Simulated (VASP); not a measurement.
# Si2Sn (P4/mmm) in VASP: relaxation of cell and atoms with PBE

Aim: the relaxation of cell and atoms of Si2Sn with PBE.

Everything below comes from runs of VASP 6.6.1. Logs are shortened: lines on timing, memory, paths and dates and some standing lists are left out, and cuts for length are marked.

### 1 The cell of the first run

It takes space group P4/mmm (No. 123, tetragonal). Conventional cell: a = 4.335 Å, b = 4.335 Å, c = 2.856 Å, α = 90.00°, β = 90.00°, γ = 90.00°. Within 3.4 Å of Si (site symmetry mmm) lie 4 Sn at 2.60 Å and 6 Si at 2.86 to 3.07 Å. Sn (site symmetry 4/mmm) has 8 Si at 2.60 Å and 2 Sn at 2.86 Å within 3.4 Å.

The cell was generated, and may not be a known phase.

### 2 Relaxation of cell and atoms, PBE

INCAR

```
SYSTEM = Si2Sn
PREC = Accurate ; ENCUT = 500
EDIFF = 1E-7 ; ISMEAR = 0
SIGMA = 0.2 ; LREAL = .FALSE.
LASPH = .TRUE. ; NELM = 120
ALGO = Normal ; ISIF = 3
LWAVE = .FALSE. ; LCHARG = .FALSE.
GGA = PE ; IBRION = 2
NSW = 36 ; EDIFFG = -0.08
GGA_COMPAT = .FALSE. ; NELMIN = 4
```

KPOINTS

```
regular mesh
0
G
  5 5 7
  0 0 0
```

POSCAR

```
Si2Sn
1.0
    4.3351992400      0.0000000000      0.0000000000
    0.0000000000      4.3351992400      0.0000000000
    0.0000000000      0.0000000000      2.8558397200
Si Sn
2 1
Direct
    0.0000000000      0.5000000000      0.5000000000
    0.5000000000      0.0000000000      0.5000000000
    0.0000000000      0.0000000000      0.0000000000
```

Potentials or basis: VASP PAW PBE potentials, release 64 (Si, Sn_d).

The run is started by

```
$ cat potpaw_PBE.64/Si/POTCAR potpaw_PBE.64/Sn_d/POTCAR > POTCAR
$ mpirun -np 1 vasp_std > vasp.out
```

OUTCAR:

```text
SYSTEM = Si2Sn
   PREC = Accurate
   ENCUT = 500
   EDIFF = 1E-7
   ISMEAR = 0
   LREAL = .FALSE.
   LASPH = .TRUE.
   NELM = 120
   ISIF = 3
   GGA = PE
   IBRION = 2
   NSW = 36
   EDIFFG = -0.08
   NELMIN = 4

 ion  position               nearest neighbor table
   1  0.000  0.500  0.500-   3 2.60   3 2.60   3 2.60   3 2.60   2 3.07   2 3.07   2 3.07   2 3.07

   2  0.500  0.000  0.500-   3 2.60   3 2.60   3 2.60   3 2.60   1 3.07   1 3.07   1 3.07   1 3.07

   3  0.000  0.000  0.000-   1 2.60   2 2.60   1 2.60   2 2.60   1 2.60   1 2.60   2 2.60   2 2.60

  LATTYP: Found a simple tetragonal cell.
 ALAT       =     4.3351992400
 C/A-ratio  =     0.6587562790

  Lattice vectors:

 A1 = (   4.3351992400,   0.0000000000,   0.0000000000)
 A2 = (   0.0000000000,   4.3351992400,   0.0000000000)
 A3 = (   0.0000000000,   0.0000000000,   2.8558397200)

Analysis of symmetry for initial positions (statically):
=====================================================================
 Subroutine PRICEL returns:
 Original cell was already a primitive cell.

 Routine SETGRP: Setting up the symmetry group for a
 simple tetragonal supercell.

 Subroutine GETGRP returns: Found 16 space group operations
 (whereof 16 operations were pure point group operations)
 out of a pool of 16 trial point group operations.

The static configuration has the point symmetry D_4h.

Analysis of symmetry for dynamics (positions and initial velocities):
=====================================================================
 Subroutine PRICEL returns:
 Original cell was already a primitive cell.

 Routine SETGRP: Setting up the symmetry group for a
 simple tetragonal supercell.

 Subroutine GETGRP returns: Found 16 space group operations
 (whereof 16 operations were pure point group operations)
 out of a pool of 16 trial point group operations.

The dynamic configuration has the point symmetry D_4h.

 Subroutine INISYM returns: Found 16 space group operations
 (whereof 16 operations are pure point group operations),
 and found     1 'primitive' translations

----------------------------------------------------------------------------------------

                                     Primitive cell

  volume of cell :      53.6725

  direct lattice vectors                    reciprocal lattice vectors
     4.335199240  0.000000000  0.000000000     0.230669906  0.000000000  0.000000000
     0.000000000  4.335199240  0.000000000     0.000000000  0.230669906  0.000000000
     0.000000000  0.000000000  2.855839720     0.000000000  0.000000000  0.350159707

  length of vectors
     4.335199240  4.335199240  2.855839720     0.230669906  0.230669906  0.350159707

  position of ions in fractional coordinates (direct lattice)
     0.000000000  0.500000000  0.500000000
     0.500000000  0.000000000  0.500000000
     0.000000000  0.000000000  0.000000000

  ion indices of the primitive-cell ions
   primitive index   ion index
                 1           1
                 2           2
                 3           3

----------------------------------------------------------------------------------------

 KPOINTS: regular mesh

Automatic generation of k-mesh.
 Grid dimensions read from file:
 generate k-points for:    5    5    7

 Generating k-lattice:

  Cartesian coordinates                     Fractional coordinates (reciprocal lattice)
     0.046133981  0.000000000  0.000000000     0.200000000  0.000000000  0.000000000
     0.000000000  0.046133981  0.000000000     0.000000000  0.200000000  0.000000000
     0.000000000  0.000000000  0.050022815     0.000000000  0.000000000  0.142857143

  Length of vectors
     0.046133981  0.046133981  0.050022815

  Shift w.r.t. Gamma in fractional coordinates (k-lattice)
     0.000000000  0.000000000  0.000000000

 Subroutine IBZKPT returns following result:
 ===========================================

 Found     24 irreducible k-points:

 Following reciprocal coordinates:
            Coordinates               Weight
  0.000000  0.000000  0.000000      1.000000
  0.200000  0.000000  0.000000      4.000000
  0.400000  0.000000  0.000000      4.000000
  0.200000  0.200000  0.000000      4.000000
  0.400000  0.200000  0.000000      8.000000
  0.400000  0.400000  0.000000      4.000000
[... 16 lines left out ...]
  0.400000  0.200000  0.428571     16.000000
  0.400000  0.400000  0.428571      8.000000
   k-points           NKPTS =     24   k-points in BZ     NKDIM =     24   number of bands    NBANDS=     15
   number of dos      NEDOS =    301   number of ions     NIONS =      3
   total plane-waves  NPLWV =  24576
   dimension x,y,z NGX =    32 NGY =   32 NGZ =   24
   dimension x,y,z NGXF=    64 NGYF=   64 NGZF=   48
   ions per type =               2   1
   NGX,Y,Z   is equivalent  to a cutoff of  12.27, 12.27, 13.97 a.u.
   NGXF,Y,Z  is equivalent  to a cutoff of  24.54, 24.54, 27.94 a.u.
 SYSTEM =  Si2Sn
   PREC   = accura    normal or accurate (medium, high low for compatibility)
   ISTART =      0    job   : 0-new  1-cont  2-samecut
   ICHARG =      2    charge: 1-file 2-atom 10-const
   ISPIN  =      1    spin polarized calculation?
   LNONCOLLINEAR =      F non collinear calculations
   LSORBIT =      F    spin-orbit coupling
   LASPH  =      T    aspherical Exc in radial PAW
   ENCUT  =  500.0 eV  36.75 Ry    6.06 a.u.   7.90  7.90  5.21*2*pi/ulx,y,z
   NELM   =    120;   NELMIN=  4; NELMDL= -5     # of ELM steps
   EDIFF  = 0.1E-06   stopping-criterion for ELM
   LREAL  =      F    real-space projection
   EDIFFG = -.8E-01   stopping-criterion for IOM
   NSW    =     36    number of steps for IOM
   IBRION =      2    ionic relax: 0-MD 1-quasi-New 2-CG
   NFREE  =      1    steps in history (QN), initial steepest desc. (CG)
   ISIF   =      3    stress and relaxation
   ISYM   =      2    0-nonsym 1-usesym 2-fastsym
   POTIM  = 0.5000    time-step for ionic-motion
   TEBEG  =    0.0;   TEEND  =   0.0 temperature during run
   PSTRESS=    0.0 pullay stress
   NELECT =      22.0000    total number of electrons
   NUPDOWN=      -1.0000    fix difference up-down
   EMIN   =  10.00;   EMAX   =-10.00  energy-range for DOS
   EFERMI =   0.00;   METHOD = LEGACY
   ISMEAR =     0;   SIGMA  =   0.20  broadening in eV -4-tet -1-fermi 0-gaus
   EFERMI_NEDOS =   21; number of points for ismear=-14 and -15
   IALGO  =     38    algorithm
   IMIX   =      4    mixing-type and parameters
     AMIX     =   0.40;   BMIX     =  1.00
     AMIX_MAG =   1.60;   BMIX_MAG =  1.00
  volume/ion in A,a.u.               =      17.89       120.73
  Fermi-wavevector in a.u.,A,eV,Ry     =   1.216088  2.298073 20.121255  1.478871
  Thomas-Fermi vector in A             =   2.351454
   LORBIT       =      0    0 simple, 1 ext, 2 COOP (PROOUT), +10 PAW based schemes
   GGA     = PE    functional components
   LHFCALC =     F    Hartree Fock is set to
   AEXX    =    0.0000 exact exchange contribution
   IVDW    =     0    specifies the selected vdW correction
   LEPSILON=     F    determine dielectric tensor
   LRPA    =     F    only Hartree local field effects (RPA)
 conjugate gradient relaxation of ions
 non-spin polarized calculation
 Gauss-broadening in eV      SIGMA  =   0.20
  energy-cutoff  :      500.00
  volume of cell :       53.67
 maximum number of plane-waves:      1379
 NGX is ok and might be reduce to    32
   NGX = 15   NGY = 15   NGZ = 11

--------------------------------------- Ionic step        1  -------------------------------------------

 number of electron      22.0000011 magnetization

 Free energy of the ion-electron system (eV)
  ---------------------------------------------------
  ext. energy  EPLUGINS =         0.00000000
  ---------------------------------------------------
  free energy    TOTEN  =       -10.51610354 eV

  energy without entropy =      -10.49236602  energy(sigma->0) =      -10.50423478

------------------------ aborting loop because EDIFF is reached ----------------------------------------

  FORCE on cell =-STRESS in cart. coord.  units (eV):
  Direction    XX          YY          ZZ          XY          YZ          ZX
  --------------------------------------------------------------------------------------
  -------------------------------------------------------------------------------------
  Total        9.3765034      9.3765034     13.0219299      0.0000000      0.0000000      0.0000000
  in kB      279.8978383    279.8978383    388.7174015      0.0000000      0.0000000      0.0000000
  external PRESSURE =     316.1710261 kB  Pullay stress =       0.0000000 kB
[... 22 lines left out ...]
  energy  without entropy=      -10.4923660186  energy(sigma->0) =      -10.50423478

--------------------------------------- Ionic step        2  -------------------------------------------

 number of electron      21.9999998 magnetization

 E-fermi :   4.4399     XC(G=0):  -8.8685

 val. band max:        4.4025559089   @ k =   0.2000   0.2000   0.2857
 cond. band min:       4.4588844457   @ k =   0.4000   0.0000   0.1429
 fundamental gap:      0.0563285368
 Fermi energy:         4.4398909121

 k-point     1 :       0.0000    0.0000    0.0000
  band No.  band energies     occupation
      1     -17.0067      2.00000
      2     -16.9355      2.00000
      3     -16.9277      2.00000
      4     -16.9277      2.00000
      5     -16.9093      2.00000
      6      -6.1078      2.00000
      7      -1.6706      2.00000
      8       0.8934      2.00000
      9       0.8934      2.00000
     10       1.0513      2.00000
     11       5.5045      0.00000
     12       5.9868      0.00000
     13       5.9868      0.00000
     14       8.2337      0.00000
     15       8.9078      0.00000
[... 479 lines left out ...]
  FREE ENERGIE OF THE ION-ELECTRON SYSTEM (eV)
  ---------------------------------------------------
  free  energy   TOTEN  =       -11.9948332834 eV

  energy  without entropy=      -11.9468693776  energy(sigma->0) =      -11.97085133

 E-fermi :   6.3597     XC(G=0):  -9.6734

 val. band max:        6.3287745692   @ k =   0.2000   0.2000   0.0000
 cond. band min:       6.4398078829   @ k =   0.4000   0.2000   0.0000
 fundamental gap:      0.1110333137
 Fermi energy:         6.3596799706

 k-point     1 :       0.0000    0.0000    0.0000
  band No.  band energies     occupation
      1     -15.1082      2.00000
      2     -15.1043      2.00000
      3     -15.0908      2.00000
      4     -15.0908      2.00000
      5     -15.0616      2.00000
      6      -5.3021      2.00000
      7       1.7383      2.00000
      8       2.8971      2.00000
      9       2.8971      2.00000
     10       3.7971      2.00000
     11       4.4064      2.00000
     12       8.5087      0.00000
     13       9.4666      0.00000
     14       9.7609      0.00000
     15       9.7609      0.00000
[... 397 lines left out ...]
 k-point    24 :       0.4000    0.4000    0.4286
  band No.  band energies     occupation
      1     -15.1210      2.00000
      2     -15.1209      2.00000
      3     -15.0766      2.00000
      4     -15.0664      2.00000
      5     -15.0497      2.00000
      6      -1.4047      2.00000
      7      -0.1140      2.00000
      8      -0.1135      2.00000
      9       1.3075      2.00000
     10       2.9865      2.00000
     11       3.2504      2.00000
     12       3.8205      2.00000
     13       8.9876      0.00000
     14      10.9257      0.00000
     15      12.4009      0.00000

[... ionic steps 4 to 8 ...]

--------------------------------------- Ionic step        9  -------------------------------------------

 number of electron      22.0000038 magnetization

------------------------ aborting loop because EDIFF is reached ----------------------------------------

  FORCE on cell =-STRESS in cart. coord.  units (eV):
  Direction    XX          YY          ZZ          XY          YZ          ZX
  --------------------------------------------------------------------------------------
  -------------------------------------------------------------------------------------
  Total       -0.4692625     -0.4692625      0.2754237      0.0000000      0.0000000      0.0000000
  in kB      -12.1562577    -12.1562577      7.1348585      0.0000000      0.0000000      0.0000000
  external PRESSURE =      -5.7258856 kB  Pullay stress =       0.0000000 kB
[... 59 lines left out ...]
  energy  without entropy=      -13.1350517983  energy(sigma->0) =      -13.15643864

--------------------------------------- Ionic step       11  -------------------------------------------

 number of electron      22.0000033 magnetization

 Free energy of the ion-electron system (eV)
  ---------------------------------------------------
  ext. energy  EPLUGINS =         0.00000000
  ---------------------------------------------------
  free energy    TOTEN  =       -13.47520757 eV

  energy without entropy =      -13.45560702  energy(sigma->0) =      -13.46540730

 E-fermi :   7.8816     XC(G=0): -10.3074

 val. band max:        7.8046189964   @ k =   0.4000   0.2000   0.0000
 cond. band min:       7.9952751337   @ k =   0.4000   0.2000   0.4286
 fundamental gap:      0.1906561373
 Fermi energy:         7.8815937415

 k-point     1 :       0.0000    0.0000    0.0000
  band No.  band energies     occupation
      1     -13.6348      2.00000
      2     -13.6025      2.00000
      3     -13.5616      2.00000
      4     -13.5616      2.00000
      5     -13.5412      2.00000
      6      -4.6389      2.00000
      7       2.3134      2.00000
      8       2.8410      2.00000
      9       5.6470      2.00000
     10       5.6470      2.00000
     11       6.6557      2.00000
     12       9.8759      0.00000
     13      11.6913      0.00000
     14      12.8581      0.00000
     15      12.8581      0.00000
[... 442 lines left out ...]
  FREE ENERGIE OF THE ION-ELECTRON SYSTEM (eV)
  ---------------------------------------------------
  free  energy   TOTEN  =       -13.4752075719 eV

  energy  without entropy=      -13.4556070231  energy(sigma->0) =      -13.46540730

 reached required accuracy - stopping structural energy minimisation
```

It took 96 s on 1 thread of Intel Xeon 8481C, shared host; peak memory 0.18 GiB.

Results:

```yaml
Free_energy: -13.4752 eV
Relaxed_volume: 20.39 Å³/atom
Relaxed_cell: a = 3.608 Å, b = 3.608 Å, c = 4.701 Å, α = 90.00°, β = 90.00°, γ = 90.00°
Space_group_after_relaxing_to_0.1_Å: P4/mmm (No. 123)
Energy_gained_by_relaxing: 986.4 meV/atom
Ionic_steps: 11
Pressure_after_relaxing: 0.0 GPa
Band_gap_on_the_k_mesh: zero (bands 11 and 12 overlap by 4.42 eV)
```

Step by step:
```csv
step,energy change (eV),largest force (eV/Å),pressure (GPa),volume (Å³)
1,0.0000,0.0000,31.62,53.67
2,-1.1923,0.0000,-6.37,85.96
3,-1.4787,0.0000,-0.12,72.59
4,-1.4791,0.0000,-0.58,73.21
5,-1.5861,0.0000,-1.07,73.02
6,-1.7692,0.0000,-1.58,72.46
7,-2.2444,0.0000,-2.48,70.55
8,-2.8789,0.0000,-1.10,64.05
9,-2.9518,0.0000,-0.57,61.85
10,-2.6617,0.0000,5.89,56.95
11,-2.9591,0.0000,0.01,61.18
```

Final structure:
```
Si Sn
1.0
     3.60757    0.00000    0.00000
     0.00000    3.60757    0.00000
     0.00000    0.00000    4.70056
Si Sn
2 1
Direct
  0.00000 0.50000 0.50000
  0.50000 0.00000 0.50000
  0.00000 0.00000 0.00000
```

Caveat: a cell axis changed by over 15 % at a fixed basis, so the end point is rough; spin-orbit coupling is left out, which moves the levels of the heavy elements.

The gap in the log of VASP goes by the Fermi energy; the results here count the filled bands.